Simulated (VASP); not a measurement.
Set up this calculation in VASP 6.6.1, as the native input.

| Property | Result |
| --- | --- |
| Task | relaxation of cell and atoms |
| Functional | PBE |
| Potentials or basis | VASP PAW PBE potentials, release 64 (Si, Pd, Ir) |
| Cutoff | 500 eV |
| k mesh | 3 × 3 × 5 |
| Occupations | gaussian, width 0.2 eV |
| Spin | no spin polarisation |
| Dipole correction | no |
| Further INCAR settings | ALGO = Normal; EDIFF = 1e-07; IBRION = 2; EDIFFG = -0.08; NSW = 36; ISIF = 3 |

The structure of Si4IrPd lies in POSCAR:

```
Si4IrPd
1.0
    3.6732878700     -3.7094609700      0.0000000000
    3.6732878700      3.7094609700      0.0000000000
    0.0000000000      0.0000000000      3.4869831700
Si Pd Ir
4 1 1
Direct
    0.1939020100      0.8060979900      0.5000000000
    0.8060979900      0.1939020100      0.5000000000
    0.3031710100      0.3031710100      0.0000000000
    0.6968289900      0.6968289900      0.0000000000
    0.0000000000      0.0000000000      0.0000000000
    0.5000000000      0.5000000000      0.5000000000
```

The cell was generated, and may not be a known phase.

One way to write it, as run:

INCAR

```
PREC = Accurate ; ENCUT = 500
EDIFF = 1E-7 ; ISMEAR = 0
SIGMA = 0.2 ; LREAL = False
LASPH = True ; NELM = 120
ALGO = Normal ; ISIF = 3
LWAVE = False ; LCHARG = False
GGA = PE ; IBRION = 2
NSW = 36 ; EDIFFG = -0.08
GGA_COMPAT = False ; NELMIN = 4
```

KPOINTS

```
regular mesh
0
Gamma
  3 3 5
```

Potentials or basis: VASP PAW PBE potentials, release 64 (Si, Pd, Ir).

Run with:

```bash
$ cat potpaw_PBE.64/Si/POTCAR potpaw_PBE.64/Pd/POTCAR potpaw_PBE.64/Ir/POTCAR > POTCAR
$ mpirun -np 1 vasp_std > vasp.out
```

Results of the run:

| Quantity | Value |
| --- | --- |
| Relaxed volume | 18.74 Å³/atom |
| Relaxed cell | a = 5.504 Å, b = 5.504 Å, c = 3.713 Å, α = 90.00°, β = 90.00°, γ = 89.74° |
| Space group after relaxing (to 0.1 Å) | Cmmm (No. 65) |
| Energy gained by relaxing | 250.1 meV/atom |
| Ionic steps | 7 |
| Pressure after relaxing | 0.2 GPa |
| Largest force after relaxing | 0.063 eV/Å |
| Band gap on the k mesh | zero (an odd number of electrons rules out a gap without spin polarisation) |

Caveat: the k points lie up to 0.38 Å⁻¹ apart in the final cell, too coarse for converged energies and pressures of a metal; the volume moved by over 15 % at a fixed basis, so the end points are rough; spin-orbit coupling is left out, which moves the levels of the heavy elements; an odd number of electrons without spin polarisation forces a metal; a magnetic or distorted state may lie lower; the relaxation stopped at a loose force limit of 0.08 eV/Å, so its end isn't a converged minimum.

It took 3.1 min on 1 thread of Intel Xeon 8481C, with other jobs on the host, peak memory 0.23 GiB.
